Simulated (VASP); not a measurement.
# Cs2Au (P-3m1) in VASP: further runs, part 2 of 2

VASP 6.6.1. Earlier steps stand in the parts before.

### Step 3. Single point, PBE

Contents of INCAR:

```
SYSTEM = Cs2Au
PREC = Accurate
ENCUT = 520
EDIFF = 1E-6
ISMEAR = 0
SIGMA = 0.2
LREAL = .FALSE.
LASPH = .TRUE.
NELM = 60
ALGO = Fast
ISIF = 2
LWAVE = .FALSE.
LCHARG = .TRUE.
GGA = PE
LELF = .TRUE.
LVHAR = .TRUE.
NBANDS = 38
```

Contents of KPOINTS:

```
regular mesh
0
G
  4 4 4
  0 0 0
```

Contents of POSCAR:

```
Cs2Au
1.0
   -5.2622020403      0.0000000000      0.0000000000
    0.0000000000      0.0000000000     -8.8109846352
    0.0000000000     -9.1144012934      0.0000000000
Cs Au
4 2
Direct
    1.0000000000      0.7739352051      0.6666666667
    0.5000000000      0.7739352051      0.1666666667
    0.5000000000      0.2260647949      0.8333333333
    1.0000000000      0.2260647949      0.3333333333
    0.0000000000      1.0000000000      1.0000000000
    0.5000000000      1.0000000000      0.5000000000
```

Potentials or basis: VASP PAW PBE potentials, release 64 (Cs_sv, Au).

Command:

```sh
$ cat potpaw_PBE.64/Cs_sv/POTCAR potpaw_PBE.64/Au/POTCAR > POTCAR
$ mpirun -np 1 vasp_std > vasp.out
```

OUTCAR:

```text
SYSTEM = Cs2Au
   PREC = Accurate
   ENCUT = 520
   EDIFF = 1E-6
   ISMEAR = 0
   LREAL = .FALSE.
   LASPH = .TRUE.
   NELM = 60
   ISIF = 2
   GGA = PE

 ion  position               nearest neighbor table
   1  0.000  0.774  0.667-
   2  0.500  0.774  0.167-
   3  0.500  0.226  0.833-
   4  0.000  0.226  0.333-
   5  0.000  0.000  0.000-
   6  0.500  0.000  0.500-

  LATTYP: Found a simple orthorhombic cell.
 ALAT       =     5.2622020403
 B/A-ratio  =     1.6743911708
 C/A-ratio  =     1.7320508076

  Lattice vectors:

 A1 = (  -5.2622020403,   0.0000000000,   0.0000000000)
 A2 = (   0.0000000000,   0.0000000000,  -8.8109846352)
 A3 = (   0.0000000000,  -9.1144012934,   0.0000000000)

Analysis of symmetry for initial positions (statically):
=====================================================================
 Subroutine PRICEL returns following result:

  LATTYP: Found a hexagonal cell.
 ALAT       =     5.2622020403
 C/A-ratio  =     1.6743911708

  Lattice vectors:

 A1 = (  -2.6311010201,  -4.5572006467,   0.0000000000)
 A2 = (  -2.6311010202,   4.5572006467,   0.0000000000)
 A3 = (   0.0000000000,   0.0000000000,  -8.8109846352)

   2 primitive cells build up your supercell.

 Routine SETGRP: Setting up the symmetry group for a
 simple orthorhombic supercell.

 Subroutine GETGRP returns: Found  4 space group operations
 (whereof  4 operations were pure point group operations)
 out of a pool of  8 trial point group operations.

The static configuration has the point symmetry C_2h.

Analysis of symmetry for dynamics (positions and initial velocities):
=====================================================================
 Subroutine PRICEL returns following result:

  LATTYP: Found a hexagonal cell.
 ALAT       =     5.2622020403
 C/A-ratio  =     1.6743911708

  Lattice vectors:

 A1 = (  -2.6311010201,  -4.5572006467,   0.0000000000)
 A2 = (  -2.6311010202,   4.5572006467,   0.0000000000)
 A3 = (   0.0000000000,   0.0000000000,  -8.8109846352)

   2 primitive cells build up your supercell.

 Routine SETGRP: Setting up the symmetry group for a
 simple orthorhombic supercell.

 Subroutine GETGRP returns: Found  4 space group operations
 (whereof  4 operations were pure point group operations)
 out of a pool of  8 trial point group operations.

The dynamic configuration has the point symmetry C_2h.

 Subroutine INISYM returns: Found  4 space group operations
 (whereof  4 operations are pure point group operations),
 and found     2 'primitive' translations

----------------------------------------------------------------------------------------

                                     Primitive cell

  volume of cell :     211.2954

  direct lattice vectors                    reciprocal lattice vectors
    -2.631101020 -4.557200647  0.000000000    -0.190034513 -0.109716477  0.000000000
[... 35 lines left out ...]
  Shift w.r.t. Gamma in fractional coordinates (k-lattice)
     0.000000000  0.000000000  0.000000000

 Subroutine IBZKPT returns following result:
 ===========================================

 Found     30 irreducible k-points:

 Following reciprocal coordinates:
            Coordinates               Weight
  0.000000  0.000000  0.000000      1.000000
  0.250000  0.000000  0.000000      2.000000
  0.500000  0.000000  0.000000      1.000000
  0.000000  0.250000  0.000000      2.000000
  0.250000  0.250000  0.000000      4.000000
  0.500000  0.250000  0.000000      2.000000
[... 16 lines left out ...]
  0.250000  0.000000  0.500000      2.000000
  0.500000  0.000000  0.500000      1.000000
 [... further k-points ...]
   k-points           NKPTS =     30   k-points in BZ     NKDIM =     30   number of bands    NBANDS=     38
   number of dos      NEDOS =    301   number of ions     NIONS =      6
   total plane-waves  NPLWV = 196000
   dimension x,y,z NGX =    40 NGY =   70 NGZ =   70
   dimension x,y,z NGXF=    80 NGYF=  140 NGZF=  140
   ions per type =               4   2
   NGX,Y,Z   is equivalent  to a cutoff of  12.64, 13.21, 12.77 a.u.
   NGXF,Y,Z  is equivalent  to a cutoff of  25.27, 26.42, 25.54 a.u.
 SYSTEM =  Cs2Au
   PREC   = accura    normal or accurate (medium, high low for compatibility)
   ISTART =      0    job   : 0-new  1-cont  2-samecut
   ICHARG =      2    charge: 1-file 2-atom 10-const
   ISPIN  =      1    spin polarized calculation?
   LNONCOLLINEAR =      F non collinear calculations
   LSORBIT =      F    spin-orbit coupling
   LASPH  =      T    aspherical Exc in radial PAW
   ENCUT  =  520.0 eV  38.22 Ry    6.18 a.u.   9.78 16.38 16.95*2*pi/ulx,y,z
   NELM   =     60;   NELMIN=  2; NELMDL= -5     # of ELM steps
   EDIFF  = 0.1E-05   stopping-criterion for ELM
   LREAL  =      F    real-space projection
   EDIFFG = 0.1E-04   stopping-criterion for IOM
   NSW    =      0    number of steps for IOM
   IBRION =     -1    ionic relax: 0-MD 1-quasi-New 2-CG
   NFREE  =      0    steps in history (QN), initial steepest desc. (CG)
   ISIF   =      2    stress and relaxation
   ISYM   =      2    0-nonsym 1-usesym 2-fastsym
   POTIM  = 0.5000    time-step for ionic-motion
   TEBEG  =    0.0;   TEEND  =   0.0 temperature during run
   PSTRESS=    0.0 pullay stress
   NELECT =      58.0000    total number of electrons
   NUPDOWN=      -1.0000    fix difference up-down
   EMIN   =  10.00;   EMAX   =-10.00  energy-range for DOS
   EFERMI =   0.00;   METHOD = LEGACY
   ISMEAR =     0;   SIGMA  =   0.20  broadening in eV -4-tet -1-fermi 0-gaus
   EFERMI_NEDOS =   21; number of points for ismear=-14 and -15
   IALGO  =     68    algorithm
   IMIX   =      4    mixing-type and parameters
     AMIX     =   0.40;   BMIX     =  1.00
     AMIX_MAG =   1.60;   BMIX_MAG =  1.00
  volume/ion in A,a.u.               =      70.43       475.30
  Fermi-wavevector in a.u.,A,eV,Ry     =   0.844457  1.595792  9.702415  0.713107
  Thomas-Fermi vector in A             =   1.959488
   LORBIT       =      0    0 simple, 1 ext, 2 COOP (PROOUT), +10 PAW based schemes
   GGA     = PE    functional components
   LHFCALC =     F    Hartree Fock is set to
   AEXX    =    0.0000 exact exchange contribution
   IVDW    =     0    specifies the selected vdW correction
   LEPSILON=     F    determine dielectric tensor
   LRPA    =     F    only Hartree local field effects (RPA)
 non-spin polarized calculation
 RMM-DIIS sequential band-by-band and
 Gauss-broadening in eV      SIGMA  =   0.20
  energy-cutoff  :      520.00
  volume of cell :      422.59
 maximum number of plane-waves:     11428
   NGX = 19   NGY = 33   NGZ = 33

 number of electron      57.9999998 magnetization

 Free energy of the ion-electron system (eV)
  ---------------------------------------------------
  ext. energy  EPLUGINS =         0.00000000
  ---------------------------------------------------
  free energy    TOTEN  =       -11.28363257 eV

  energy without entropy =      -11.17817565  energy(sigma->0) =      -11.23090411

 E-fermi :   1.3214     XC(G=0):  -6.2945

 val. band max:        1.3193298121   @ k =   0.0000   0.0000   0.0000
 cond. band min:       1.3299932989   @ k =   0.0000   0.2500   0.0000
 fundamental gap:      0.0106634868
 Fermi energy:         1.3214041554

 k-point     1 :       0.0000    0.0000    0.0000
  band No.  band energies     occupation
      1     -22.0201      2.00000
      2     -22.0080      2.00000
      3     -22.0071      2.00000
      4     -22.0045      2.00000
      5      -9.0162      2.00000
      6      -9.0035      2.00000
[... 973 lines left out ...]
     37       3.2187      0.00000
     38       3.2204      0.00000

 [... further k-points ...]

------------------------ aborting loop because EDIFF is reached ----------------------------------------

  FORCE on cell =-STRESS in cart. coord.  units (eV):
  Direction    XX          YY          ZZ          XY          YZ          ZX
  --------------------------------------------------------------------------------------
  -------------------------------------------------------------------------------------
  Total        0.0271970      0.0434703      0.1170287      0.0000000      0.0001502      0.0000000
  in kB        0.1031125      0.1648100      0.4436932      0.0000000      0.0005695      0.0000000
  external PRESSURE =       0.2372052 kB  Pullay stress =       0.0000000 kB

 VOLUME and BASIS-vectors are now :
 -----------------------------------------------------------------------------
  energy-cutoff  :      520.00
  volume of cell :      422.59
      direct lattice vectors                 reciprocal lattice vectors
    -5.262202040  0.000000000  0.000000000    -0.190034513  0.000000000  0.000000000
     0.000000000  0.000000000 -8.810984635     0.000000000  0.000000000 -0.113494693
     0.000000000 -9.114401293  0.000000000     0.000000000 -0.109716477  0.000000000

 POSITION                                       TOTAL-FORCE (eV/Angst)
 -----------------------------------------------------------------------------------
      0.00000     -6.07627     -6.81913        -0.000000      0.000191      0.003009
     -2.63110     -1.51907     -6.81913        -0.000000      0.000191      0.003009
     -2.63110     -7.59533     -1.99185         0.000000     -0.000191     -0.003009
      0.00000     -3.03813     -1.99185         0.000000     -0.000191     -0.003009
      0.00000      0.00000      0.00000        -0.000000      0.000000     -0.000000
     -2.63110     -4.55720      0.00000         0.000000     -0.000000      0.000000
 -----------------------------------------------------------------------------------
    total drift:                                0.000000     -0.000000     -0.000000

  FREE ENERGIE OF THE ION-ELECTRON SYSTEM (eV)
  ---------------------------------------------------
  free  energy   TOTEN  =       -11.2836325739 eV

  energy  without entropy=      -11.1781756487  energy(sigma->0) =      -11.23090411
```

It took 6.9 min on 1 thread of Intel Xeon 6975P-C (Granite Rapids), shared host; peak memory 0.71 GiB.

What came out:

| Property | Result |
| --- | --- |
| Free energy | -11.2836 eV |
| Pressure | 0.0 GPa |
| Largest force | 0.003 eV/Å |
| Band gap on the k mesh | zero (bands 29 and 30 overlap by 0.76 eV) |

Forces on the atoms (eV/Å):
```
Cs   0.000  0.000  0.003
Cs   0.000  0.000  0.003
Cs   0.000  0.000 -0.003
Cs   0.000  0.000 -0.003
Au   0.000  0.000  0.000
Au   0.000  0.000  0.000
```

Levels at points of the mesh, in eV from the Fermi level:
```csv
k point,band 27,band 28,band 29,band 30,band 31,band 32
"(0.00, 0.00, 0.00)",-3.55,-2.91,-0.16,-0.03,0.00,1.00
"(0.50, 0.00, 0.00)",-2.91,-2.91,0.23,0.23,1.20,1.20
"(0.00, 0.50, 0.00)",-3.46,-2.92,-0.92,0.05,1.13,1.16
"(0.50, 0.50, 0.00)",-2.91,-2.91,0.40,0.40,0.62,0.62
"(0.00, 0.00, 0.50)",-3.22,-3.22,-0.10,-0.10,0.55,0.55
"(0.50, 0.00, 0.50)",-2.91,-2.91,-0.03,-0.03,1.00,1.00
"(0.00, 0.50, 0.50)",-3.18,-3.18,-0.36,-0.36,0.89,0.89
"(0.50, 0.50, 0.50)",-2.92,-2.92,0.05,0.05,1.13,1.13
```

Caveat: spin-orbit coupling is left out, which moves the levels of the heavy elements.
